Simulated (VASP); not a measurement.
# InAs (F-43m) in VASP: further runs, part 2 of 2

VASP 6.6.1. The steps go on from the part before.

**3. Single point, PBEsol+D3(BJ)**

This run uses another cell than the first one, of 26.14 Å³/atom.

Input file INCAR:

```
PREC = Accurate
ENCUT = 500
EDIFF = 1E-6
ISMEAR = 0
SIGMA = 0.1
LREAL = False
LASPH = True
NELM = 120
ALGO = Normal
ISIF = 2
LWAVE = False
LCHARG = False
GGA = PS
IVDW = 12
NBANDS = 16
GGA_COMPAT = False
```

Input file KPOINTS:

```
regular mesh
0
Gamma
  10 10 10
```

Input file POSCAR:

```
InAs
1.0
    0.0000000000      2.9679912659      2.9679912659
    2.9679912659      0.0000000000      2.9679912659
    2.9679912659      2.9679912659      0.0000000000
In As
1 1
Direct
    0.0000000000      0.0000000000      0.0000000000
    0.2500000000      0.2500000000      0.2500000000
```

Potentials or basis: VASP PAW PBE potentials, release 64 (In_d, As).

On the command line:

```console
$ cat potpaw_PBE.64/In_d/POTCAR potpaw_PBE.64/As/POTCAR > POTCAR
$ mpirun -np 1 vasp_std > vasp.out
```

OUTCAR:

```text
PREC = Accurate
   ENCUT = 500
   EDIFF = 1E-6
   ISMEAR = 0
   LREAL = False
   LASPH = True
   NELM = 120
   ISIF = 2
   GGA = PS
   IVDW = 12
 IVDW          = 12

 ion  position               nearest neighbor table
   1  0.000  0.000  0.000-   2 2.57   2 2.57   2 2.57   2 2.57
   2  0.250  0.250  0.250-   1 2.57   1 2.57   1 2.57   1 2.57

  LATTYP: Found a face centered cubic cell.
 ALAT       =     5.9359825318

  Lattice vectors:

 A1 = (   0.0000000000,   2.9679912659,   2.9679912659)
 A2 = (   2.9679912659,   0.0000000000,   2.9679912659)
 A3 = (   2.9679912659,   2.9679912659,   0.0000000000)

Analysis of symmetry for initial positions (statically):
=====================================================================
 Subroutine PRICEL returns:
 Original cell was already a primitive cell.

 Routine SETGRP: Setting up the symmetry group for a
 face centered cubic supercell.

 Subroutine GETGRP returns: Found 24 space group operations
 (whereof 24 operations were pure point group operations)
 out of a pool of 48 trial point group operations.

The static configuration has the point symmetry T_d .

Analysis of symmetry for dynamics (positions and initial velocities):
=====================================================================
 Subroutine PRICEL returns:
 Original cell was already a primitive cell.

 Routine SETGRP: Setting up the symmetry group for a
 face centered cubic supercell.

 Subroutine GETGRP returns: Found 24 space group operations
 (whereof 24 operations were pure point group operations)
 out of a pool of 48 trial point group operations.

The dynamic configuration has the point symmetry T_d .

 Subroutine INISYM returns: Found 24 space group operations
 (whereof 24 operations are pure point group operations),
 and found     1 'primitive' translations

----------------------------------------------------------------------------------------

                                     Primitive cell

  volume of cell :      52.2899

  direct lattice vectors                    reciprocal lattice vectors
     0.000000000  2.967991266  2.967991266    -0.168464108  0.168464108  0.168464108
     2.967991266  0.000000000  2.967991266     0.168464108 -0.168464108  0.168464108
     2.967991266  2.967991266  0.000000000     0.168464108  0.168464108 -0.168464108

  length of vectors
     4.197373501  4.197373501  4.197373501     0.291788394  0.291788394  0.291788394

  position of ions in fractional coordinates (direct lattice)
     0.000000000  0.000000000  0.000000000
     0.250000000  0.250000000  0.250000000

  ion indices of the primitive-cell ions
   primitive index   ion index
                 1           1
                 2           2

----------------------------------------------------------------------------------------

 KPOINTS: regular mesh

Automatic generation of k-mesh.
 Grid dimensions read from file:
 generate k-points for:   10   10   10

 Generating k-lattice:

  Cartesian coordinates                     Fractional coordinates (reciprocal lattice)
    -0.016846411  0.016846411  0.016846411     0.100000000  0.000000000  0.000000000
     0.016846411 -0.016846411  0.016846411     0.000000000  0.100000000  0.000000000
     0.016846411  0.016846411 -0.016846411     0.000000000  0.000000000  0.100000000

  Length of vectors
     0.029178839  0.029178839  0.029178839

  Shift w.r.t. Gamma in fractional coordinates (k-lattice)
     0.000000000  0.000000000  0.000000000

 Subroutine IBZKPT returns following result:
 ===========================================

 Found     47 irreducible k-points:

 Following reciprocal coordinates:
            Coordinates               Weight
  0.000000  0.000000  0.000000      1.000000
  0.100000  0.000000  0.000000      8.000000
  0.200000  0.000000  0.000000      8.000000
  0.300000  0.000000  0.000000      8.000000
  0.400000  0.000000  0.000000      8.000000
  0.500000  0.000000  0.000000      4.000000
[... 16 lines left out ...]
  0.300000  0.300000  0.000000      6.000000
  0.400000  0.300000  0.000000     24.000000
 [... further k-points ...]
   k-points           NKPTS =     47   k-points in BZ     NKDIM =     47   number of bands    NBANDS=     16
   number of dos      NEDOS =    301   number of ions     NIONS =      2
   total plane-waves  NPLWV =  32768
   dimension x,y,z NGX =    32 NGY =   32 NGZ =   32
   dimension x,y,z NGXF=    64 NGYF=   64 NGZF=   64
   ions per type =               1   1
   NGX,Y,Z   is equivalent  to a cutoff of  12.67, 12.67, 12.67 a.u.
   NGXF,Y,Z  is equivalent  to a cutoff of  25.35, 25.35, 25.35 a.u.
 SYSTEM =  unknown system
   PREC   = accura    normal or accurate (medium, high low for compatibility)
   ISTART =      0    job   : 0-new  1-cont  2-samecut
   ICHARG =      2    charge: 1-file 2-atom 10-const
   ISPIN  =      1    spin polarized calculation?
   LNONCOLLINEAR =      F non collinear calculations
   LSORBIT =      F    spin-orbit coupling
   LASPH  =      T    aspherical Exc in radial PAW
   ENCUT  =  500.0 eV  36.75 Ry    6.06 a.u.   7.65  7.65  7.65*2*pi/ulx,y,z
   NELM   =    120;   NELMIN=  2; NELMDL= -5     # of ELM steps
   EDIFF  = 0.1E-05   stopping-criterion for ELM
   LREAL  =      F    real-space projection
   EDIFFG = 0.1E-04   stopping-criterion for IOM
   NSW    =      0    number of steps for IOM
   IBRION =     -1    ionic relax: 0-MD 1-quasi-New 2-CG
   NFREE  =      0    steps in history (QN), initial steepest desc. (CG)
   ISIF   =      2    stress and relaxation
   ISYM   =      2    0-nonsym 1-usesym 2-fastsym
   POTIM  = 0.5000    time-step for ionic-motion
   TEBEG  =    0.0;   TEEND  =   0.0 temperature during run
   PSTRESS=    0.0 pullay stress
   NELECT =      18.0000    total number of electrons
   NUPDOWN=      -1.0000    fix difference up-down
   EMIN   =  10.00;   EMAX   =-10.00  energy-range for DOS
   EFERMI =   0.00;   METHOD = LEGACY
   ISMEAR =     0;   SIGMA  =   0.10  broadening in eV -4-tet -1-fermi 0-gaus
   EFERMI_NEDOS =   21; number of points for ismear=-14 and -15
   IALGO  =     38    algorithm
   IMIX   =      4    mixing-type and parameters
     AMIX     =   0.40;   BMIX     =  1.00
     AMIX_MAG =   1.60;   BMIX_MAG =  1.00
  volume/ion in A,a.u.               =      26.14       176.43
  Fermi-wavevector in a.u.,A,eV,Ry     =   1.147342  2.168163 17.910636  1.316395
  Thomas-Fermi vector in A             =   2.284023
   LORBIT       =      0    0 simple, 1 ext, 2 COOP (PROOUT), +10 PAW based schemes
   GGA     = PS    functional components
   LHFCALC =     F    Hartree Fock is set to
   AEXX    =    0.0000 exact exchange contribution
   IVDW    =    12    specifies the selected vdW correction
   LEPSILON=     F    determine dielectric tensor
   LRPA    =     F    only Hartree local field effects (RPA)
 non-spin polarized calculation
 Gauss-broadening in eV      SIGMA  =   0.10
  energy-cutoff  :      500.00
  volume of cell :       52.29
 maximum number of plane-waves:      1363
   NGX = 15   NGY = 15   NGZ = 15

 number of electron      18.0000007 magnetization

 Free energy of the ion-electron system (eV)
  ---------------------------------------------------
  ext. energy  EPLUGINS =         0.00000000
  ---------------------------------------------------
  free energy    TOTEN  =        -8.42651228 eV

  energy without entropy =       -8.42631158  energy(sigma->0) =       -8.42641193

 E-fermi :   5.0067     XC(G=0):  -9.5290

 val. band max:        4.9557454941   @ k =   0.0000   0.0000   0.0000
 cond. band min:       5.9495349150   @ k =   0.5000   0.0000   0.0000
 fundamental gap:      0.9937894209
 Fermi energy:         5.0067394233

 k-point     1 :       0.0000    0.0000    0.0000
  band No.  band energies     occupation
      1      -9.5073      2.00000
      2      -9.5073      2.00000
      3      -9.5073      2.00000
      4      -9.3539      2.00000
      5      -9.3539      2.00000
      6      -7.3132      2.00000
[... 8 lines left out ...]
     15      14.7676      0.00000
     16      14.7676      0.00000
[... 419 lines left out ...]
 k-point    24 :       0.4000    0.3000    0.0000
  band No.  band energies     occupation
      1      -9.6942      2.00000
      2      -9.4333      2.00000
      3      -9.4300      2.00000
      4      -9.3887      2.00000
      5      -9.3329      2.00000
      6      -5.6795      2.00000
[... 8 lines left out ...]
     15      16.1835      0.00000
     16      17.2749      0.00000

 [... further k-points ...]

------------------------ aborting loop because EDIFF is reached ----------------------------------------

 Edisp (eV)   -0.66696

 E8    (eV) :    -0.4586

  FORCE on cell =-STRESS in cart. coord.  units (eV):
  Direction    XX          YY          ZZ          XY          YZ          ZX
  --------------------------------------------------------------------------------------
  -------------------------------------------------------------------------------------
  Total       1.01751     1.01751     1.01751     0.00000     0.00000    -0.00000
  in kB      31.17674    31.17674    31.17674     0.00000     0.00000    -0.00000
  external pressure =       31.18 kB  Pullay stress =        0.00 kB

 VOLUME and BASIS-vectors are now :
 -----------------------------------------------------------------------------
  energy-cutoff  :      500.00
  volume of cell :       52.29
      direct lattice vectors                 reciprocal lattice vectors
     0.000000000  2.967991266  2.967991266    -0.168464108  0.168464108  0.168464108
     2.967991266  0.000000000  2.967991266     0.168464108 -0.168464108  0.168464108
     2.967991266  2.967991266  0.000000000     0.168464108  0.168464108 -0.168464108

 POSITION                                       TOTAL-FORCE (eV/Angst)
 -----------------------------------------------------------------------------------
      0.00000      0.00000      0.00000         0.000000      0.000000      0.000000
      1.48400      1.48400      1.48400        -0.000000     -0.000000     -0.000000
 -----------------------------------------------------------------------------------
    total drift:                               -0.000000     -0.000000      0.000000

  FREE ENERGIE OF THE ION-ELECTRON SYSTEM (eV)
  ---------------------------------------------------
  free  energy   TOTEN  =        -9.0934689458 eV

  energy  without entropy=       -9.0932682441  energy(sigma->0) =       -9.09336859
```

OSZICAR:

```text
N       E                     dE             d eps       ncg     rms          rms(c)
DAV:   1     0.111616772513E+03    0.11162E+03   -0.82228E+03  1512   0.119E+03
DAV:   2    -0.144104749211E+01   -0.11306E+03   -0.10798E+03  1696   0.296E+02
DAV:   3    -0.856560548144E+01   -0.71246E+01   -0.70963E+01  1968   0.736E+01
DAV:   4    -0.873876527935E+01   -0.17316E+00   -0.17313E+00  1880   0.126E+01
DAV:   5    -0.874664842717E+01   -0.78831E-02   -0.78831E-02  2216   0.225E+00    0.493E+00
DAV:   6    -0.846583458686E+01    0.28081E+00   -0.38939E-01  2408   0.120E+01    0.270E+00
DAV:   7    -0.842788190518E+01    0.37953E-01   -0.12091E-01  2088   0.369E+00    0.707E-01
DAV:   8    -0.842623568008E+01    0.16462E-02   -0.15363E-02  1920   0.143E+00    0.244E-01
DAV:   9    -0.842641662446E+01   -0.18094E-03   -0.93743E-04  1888   0.252E-01    0.134E-01
DAV:  10    -0.842649475460E+01   -0.78130E-04   -0.15969E-04  2088   0.213E-01    0.712E-02
DAV:  11    -0.842651340300E+01   -0.18648E-04   -0.52995E-05  1824   0.118E-01    0.392E-02
DAV:  12    -0.842651229498E+01    0.11080E-05   -0.60297E-06  1944   0.334E-02    0.571E-03
DAV:  13    -0.842651228477E+01    0.10204E-07   -0.12860E-06  1632   0.634E-03
   1 F= -.90934689E+01 E0= -.90933686E+01  d E =-.200702E-03
```

stdout:

```text
POSCAR found type information on POSCAR InAs
 POSCAR found :  2 types and       2 ions
 scaLAPACK will be used
 -----------------------------------------------------------------------------
|                                                                             |
|                                                                             |
|     You enforced a specific xc type in the INCAR file but a different       |
|     I HOPE YOU KNOW WHAT YOU ARE DOING!                                     |
|                                                                             |
 -----------------------------------------------------------------------------

 LDA part: xc-table for (Slater+PW92), standard interpolation
 POSCAR, INCAR and KPOINTS ok, starting setup
 FFT: planning ... GRIDC
 FFT: planning ... GRID_SOFT
 FFT: planning ... GRID
 WAVECAR not read
 entering main loop
```

Run time: 23 s. Hardware: 1 thread of Intel Xeon 8481C, shared host; peak memory 0.2 GiB.

What came out:

| Property | Result |
| --- | --- |
| Free energy | -9.0935 eV |
| Pressure | 3.1 GPa |
| Band gap on the k mesh | zero (filled and empty bands touch) |
| Dispersion energy per atom | -0.333 eV |

Caveat: the cell stands under pressure; semilocal functionals underestimate gaps, and a narrow one can read as zero; the PAW data sets were made with another functional, which shifts forces and pressure a little; spin-orbit coupling is left out, which moves the levels of the heavy elements.

**4. Single point, PBEsol+D3(BJ)**

This run uses another cell than the first one, of 26.14 Å³/atom.

Input file INCAR:

```
SYSTEM = InAs
ALGO = Normal
EDIFF = 1E-6
ENCUT = 500
GGA = PS
GGA_COMPAT = .FALSE.
ISIF = 2
ISMEAR = 0
IVDW = 12
LASPH = .TRUE.
LCHARG = .FALSE.
LREAL = .FALSE.
LWAVE = .FALSE.
NBANDS = 16
NELM = 120
PREC = Accurate
SIGMA = 0.01
```

Input file KPOINTS:

```
k-points
0
G
  10 10 10
  0 0 0
```

POSCAR is that of step 3.

On the command line:

```console
$ cat potpaw_PBE.64/In_d/POTCAR potpaw_PBE.64/As/POTCAR > POTCAR
$ mpirun -np 1 vasp_std > vasp.out
```

Wall time 24 s (1 thread of Intel Xeon 8481C, shared host); peak memory 0.2 GiB.

Results (log left out):

```
Free energy                : -9.0933 eV
Pressure                   : 3.1 GPa
Band gap on the k mesh     : zero (filled and empty bands touch)
Dispersion energy per atom : -0.333 eV
```

Levels at points of the mesh, in eV from the Fermi level:
| k point | band 6 | band 7 | band 8 | band 9 | band 10 | band 11 | band 12 | band 13 |
| --- | --- | --- | --- | --- | --- | --- | --- | --- |
| (0.00, 0.00, 0.00) | -12.27 | -0.01 | 0.00 | 0.00 | 0.00 | 3.87 | 3.87 | 3.87 |
| (0.50, 0.00, 0.00) | -10.60 | -6.12 | -1.09 | -1.09 | 0.99 | 4.64 | 4.64 | 6.76 |
| (0.50, 0.50, 0.00) | -9.99 | -6.14 | -2.55 | -2.55 | 1.34 | 1.97 | 9.44 | 9.61 |

Caveat: the cell stands under pressure; semilocal functionals underestimate gaps, and a narrow one can read as zero; the PAW data sets were made with another functional, which shifts forces and pressure a little; spin-orbit coupling is left out, which moves the levels of the heavy elements.

**5. Single point, PBEsol+D3(BJ)**

This run uses another cell than the first one, of 21.56 Å³/atom.

Input file INCAR:

```
PREC = Accurate ; ENCUT = 500
EDIFF = 1E-6 ; ISMEAR = 0
SIGMA = 0.02 ; LREAL = False
LASPH = True ; NELM = 120
ALGO = Normal ; ISIF = 2
LWAVE = False ; LCHARG = False
GGA = PS ; IVDW = 12
NBANDS = 16 ; GGA_COMPAT = False
```

Input file KPOINTS:

```
Automatic mesh
0
Gamma
  10 10 10
```

Input file POSCAR:

```
InAs
1.0
    0.0000000000      2.7830566722      2.7830566722
    2.7830566722      0.0000000000      2.7830566722
    2.7830566722      2.7830566722      0.0000000000
In As
1 1
Direct
    0.0000000000      0.0000000000      0.0000000000
    0.2500000000      0.2500000000      0.2500000000
```

Potentials or basis: VASP PAW PBE potentials, release 64 (In_d, As).

On the command line:

```console
$ cat potpaw_PBE.64/In_d/POTCAR potpaw_PBE.64/As/POTCAR > POTCAR
$ mpirun -np 1 vasp_std > vasp.out
```

OUTCAR:

```text
PREC = Accurate
   ENCUT = 500
   EDIFF = 1E-6
   ISMEAR = 0
   LREAL = False
   LASPH = True
   NELM = 120
   ISIF = 2
   GGA = PS
   IVDW = 12
 IVDW          = 12

 ion  position               nearest neighbor table
   1  0.000  0.000  0.000-   2 2.41   2 2.41   2 2.41   2 2.41
   2  0.250  0.250  0.250-   1 2.41   1 2.41   1 2.41   1 2.41

  LATTYP: Found a face centered cubic cell.
 ALAT       =     5.5661133444

  Lattice vectors:

 A1 = (   0.0000000000,   2.7830566722,   2.7830566722)
 A2 = (   2.7830566722,   0.0000000000,   2.7830566722)
 A3 = (   2.7830566722,   2.7830566722,   0.0000000000)
[... 642 lines left out ...]

 Edisp (eV)   -0.80765

 E8    (eV) :    -0.5545

  FORCE on cell =-STRESS in cart. coord.  units (eV):
  Direction    XX          YY          ZZ          XY          YZ          ZX
  --------------------------------------------------------------------------------------
  -------------------------------------------------------------------------------------
  Total       6.79760     6.79760     6.79760    -0.00000     0.00000    -0.00000
  in kB     252.62141   252.62141   252.62141    -0.00000     0.00000    -0.00000
  external pressure =      252.62 kB  Pullay stress =        0.00 kB

 VOLUME and BASIS-vectors are now :
 -----------------------------------------------------------------------------
  energy-cutoff  :      500.00
  volume of cell :       43.11
      direct lattice vectors                 reciprocal lattice vectors
     0.000000000  2.783056672  2.783056672    -0.179658576  0.179658576  0.179658576
     2.783056672  0.000000000  2.783056672     0.179658576 -0.179658576  0.179658576
     2.783056672  2.783056672  0.000000000     0.179658576  0.179658576 -0.179658576

 POSITION                                       TOTAL-FORCE (eV/Angst)
 -----------------------------------------------------------------------------------
      0.00000      0.00000      0.00000        -0.000000     -0.000000     -0.000000
      1.39153      1.39153      1.39153         0.000000      0.000000      0.000000
 -----------------------------------------------------------------------------------
    total drift:                                0.000000      0.000000      0.000000

  FREE ENERGIE OF THE ION-ELECTRON SYSTEM (eV)
  ---------------------------------------------------
  free  energy   TOTEN  =        -8.3795512171 eV

  energy  without entropy=       -8.3795512171  energy(sigma->0) =       -8.37955122
```

OSZICAR:

```text
N       E                     dE             d eps       ncg     rms          rms(c)
DAV:   1     0.112578241947E+03    0.11258E+03   -0.83518E+03  1520   0.129E+03
DAV:   2    -0.107243593328E+01   -0.11365E+03   -0.10888E+03  1688   0.306E+02
DAV:   3    -0.783283991902E+01   -0.67604E+01   -0.67326E+01  1912   0.729E+01
DAV:   4    -0.798977519893E+01   -0.15694E+00   -0.15690E+00  1944   0.116E+01
DAV:   5    -0.799679198634E+01   -0.70168E-02   -0.70167E-02  2128   0.215E+00    0.694E+00
DAV:   6    -0.763931828301E+01    0.35747E+00   -0.41746E-01  2408   0.147E+01    0.378E+00
DAV:   7    -0.757390407401E+01    0.65414E-01   -0.17882E-01  2168   0.542E+00    0.757E-01
DAV:   8    -0.757184765027E+01    0.20564E-02   -0.24699E-02  1880   0.188E+00    0.456E-01
DAV:   9    -0.757183045120E+01    0.17199E-04   -0.12950E-03  1848   0.239E-01    0.273E-01
DAV:  10    -0.757189357199E+01   -0.63121E-04   -0.27274E-04  1936   0.355E-01    0.958E-02
DAV:  11    -0.757190414190E+01   -0.10570E-04   -0.65940E-05  2064   0.173E-01    0.314E-02
DAV:  12    -0.757190257390E+01    0.15680E-05   -0.91970E-06  2064   0.405E-02    0.954E-03
DAV:  13    -0.757190221083E+01    0.36307E-06   -0.14507E-06  1544   0.770E-03
   1 F= -.83795512E+01 E0= -.83795512E+01  d E =-.287898E-15
```

Wall time 29 s (1 thread of Intel Xeon 8481C, shared host); peak memory 0.2 GiB.

What came out:

```yaml
Free_energy: -8.3796 eV
Pressure: 25.3 GPa
Band_gap_on_the_k_mesh: 0.92 eV (least direct gap 0.95 eV)
Dispersion_energy_per_atom: -0.404 eV
```

Levels at points of the mesh, in eV from the valence-band top:
```tsv
k point	band 6	band 7	band 8	band 9	band 10	band 11	band 12	band 13
(0.00, 0.00, 0.00)	-13.86	0.00	0.00	0.00	0.95	3.86	3.86	3.86
(0.50, 0.00, 0.00)	-11.40	-7.39	-1.45	-1.45	1.42	4.65	4.65	6.74
(0.50, 0.50, 0.00)	-10.57	-7.17	-3.36	-3.36	0.92	1.83	10.87	11.00
```

Caveat: the cell stands under pressure; the PAW data sets were made with another functional, which shifts forces and pressure a little; spin-orbit coupling is left out, which moves the levels of the heavy elements.

**6. Overview**

| cell | smearing | gap on the mesh (eV) | pressure (GPa) |
| --- | --- | --- | --- |
| a = 4.260 Å, angles 60.0°, 2 atoms | gaussian 0.1 eV | none | 0.1 |
| a = 4.197 Å, angles 60.0°, 2 atoms | gaussian 0.1 eV | none | 3.1 |
| a = 4.197 Å, angles 60.0°, 2 atoms | gaussian 0.01 eV | none | 3.1 |
| a = 3.936 Å, angles 60.0°, 2 atoms | gaussian 0.02 eV | 0.92 | 25.3 |

Alike in all rows: task single point; level PBEsol+D3(BJ); potentials or basis VASP PAW PBE potentials, release 64 (In_d, As); no spin polarisation; k mesh 10 × 10 × 10; cutoff (eV) 500.

Caveats: the PAW data sets were made with another functional, which shifts forces and pressure a little; spin-orbit coupling is left out, which moves the levels of the heavy elements; semilocal functionals underestimate gaps, and a narrow one can read as zero (at least some runs); the cell stands under pressure (at least some runs).

Total energies depend on the potentials used, so only differences within one code and one set of settings carry meaning.

The gap in the log of VASP goes by the Fermi energy; the results here count the filled bands.